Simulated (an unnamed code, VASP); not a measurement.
MoS2 in VASP and in the unnamed code

File INCAR:

```
SYSTEM = MoS2
ALGO     = Normal         ! electronic algorithm
DIPOL    = 0.5 0.5 0.641
EDIFF    = 1E-6           ! SCF threshold, eV
ENCUT    = 400            ! plane-wave cutoff, eV
GGA      = PS             ! functional
GGA_COMPAT= .False.      
IDIPOL   = 3            
ISIF     = 2              ! what is computed and relaxed
ISMEAR   = 0              ! smearing method
IVDW     = 12             ! dispersion correction
LASPH    = .True.         ! aspherical terms in the spheres
LCHARG   = .True.         ! write CHGCAR
LDIPOL   = .True.       
LELF     = .True.         ! ELF
LREAL    = .False.        ! projectors in reciprocal space
LVACPOTAV= .True.       
LVHAR    = .True.       
LWAVE    = .False.        ! write WAVECAR
NBANDS   = 20             ! bands
NELM     = 120            ! most SCF steps
NELMDL   = -8           
PREC     = Accurate       ! precision mode
SIGMA    = 0.04           ! smearing width, eV
```

KPOINTS

```
k-points
0
Gamma
  12 12 1
  0 0 0
```

Contents of POSCAR:

```
MoS2
1.0
    3.1190161369      0.0000000000      0.0000000000
   -1.5595080684      2.7011472094      0.0000000000
    0.0000000000      0.0000000000     25.0810450377
S Mo
2 1
Direct
    0.6666666667      0.3333333333      0.5784085994
    0.6666666667      0.3333333333      0.7038410563
    0.0000000000      1.0000000000      0.6414809033
```

Input for the unnamed code:

```yaml
crystal:
  lattice:
    - [3.1190161369, 0.0, 0.0]
    - [-1.5595080684, 2.7011472094, 0.0]
    - [0.0, 0.0, 25.0810450377]
  atoms:
    - { symbol: S, position: [0.6666666667, 0.3333333333, 0.5784085994] }
    - { symbol: Mo, position: [0.0, 1.0, 0.6414809033] }
    - { symbol: S, position: [0.6666666667, 0.3333333333, 0.7038410563] }
basis:
  ecutwfc: 420
kpoints:
  mp_grid: { grid: [12, 12, 1] }
hamiltonian:
  xc: pbesol
  dispersion: d3bj
  pseudopotentials: { kind: paw, paw: { folder: soft_1 } }
scf:
  occupations: { method: gaussian, width: 0.04 }
  n_extra_bands: 7
  max_iter: 160
output:
  forces: true
  eigenvalues: true
  write_density: true
  write_potential: true
  elf: true
  volumetric_format: npy
efield:
  axis: 3
  dipole_correction: true
```

Alike in both runs: task single point; functional PBEsol; dispersion D3(BJ); k mesh 12 × 12 × 1; occupations gaussian, width 0.04 eV; no spin polarisation.

|  | VASP | unnamed code |
| --- | --- | --- |
| version | VASP 6.6.1 | unnamed code |
| potentials or method | VASP PAW PBE potentials, release 64 (S, Mo_sv), cutoff 400 eV | scalar-relativistic, plane waves, PAW |
| valence electrons in the cell | 26 | 26 |

|  | VASP | unnamed code | unnamed code less VASP |
| --- | --- | --- | --- |
| gap on the k mesh at the Fermi level (eV) | 1.89 | 1.89 | -0.002 |
| least direct gap on the mesh (eV) | 1.91 | 1.90 | -0.005 |
| rms of the force components (eV/Å) | 0.144 | 0.145 | +0.0009 |

VASP's potentials were made for PBE, not for PBEsol, and the unnamed code warns of the same on its side.

Run times:

|  | VASP | unnamed code |
| --- | --- | --- |
| wall time | not given | 5.2 s |
| run on | 1 core | 2 threads |
| processor | AMD EPYC 9R45 (Zen 5) | AMD EPYC 7R43 (Zen 3) |
| launch command | `mpirun -np 1 vasp_std > vasp.out` | `dft run input.yaml --threads 2 --pin off --max-ram 5120MiB --backend cpu --events-out ev --progress --plain --runs-dir out` |

Each time is that of a single run on a host shared with other jobs, which can slow it. A run may also have computed things that aren't shown. The unnamed code was a development build. These times show the scale of the cost.
